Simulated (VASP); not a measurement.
Runs of VASP 6.6.1 on Nb. The structure is that of space group Im-3m (No. 229), or close to it. The cells are those of the table. 

```csv
task,cell,gap on the mesh (eV),pressure (GPa)
single point,"a = 2.813 Å, angles 109.5°, 1 atom",none,(b)
single point,"a = 2.726 Å, angles 109.5°, 1 atom",none,(a)
single point,"a = 2.868 Å, angles 109.5°, 1 atom",none,-10.1
single point,"a = 2.755 Å, angles 109.5°, 1 atom",none,12.7
relaxation of cell and atoms,"relaxed from a = 2.817 Å, angles 109.5°, 1 atom",none,0.0
single point,"a = 2.784 Å, angles 109.5°, 1 atom",none,5.8
single point,"a = 2.840 Å, angles 109.5°, 1 atom",none,-5.5
```

Alike in all rows: level LDA; potentials or basis VASP PAW LDA potentials, release 64 (Nb_sv); no spin polarisation; k mesh 18 × 18 × 18; cutoff (eV) 500; smearing gaussian 0.1 eV.

Problem. Estimate the missing entries.

Solution. (a) 20.6; (b) -0.2.

Caveats: the cell stands under pressure (at least some runs); the cell stands under tension (at least some runs).

A k mesh can miss the band edges, and the runs leave out spin-orbit coupling on Nb.

A gap of «none» marks levels without a gap at the run's occupations.

Wall-clock times: LDA single point (6 runs), 15 to 39 s each; LDA cell relaxation, 74 s. They ran on one MPI rank of AMD EPYC (Zen 3) or Intel Xeon 8481C. Launch command: `mpirun -np 1 vasp_std > vasp.out`. The times give a sense of scale, and aren't a controlled comparison. The hosts were shared, so the times are rough.
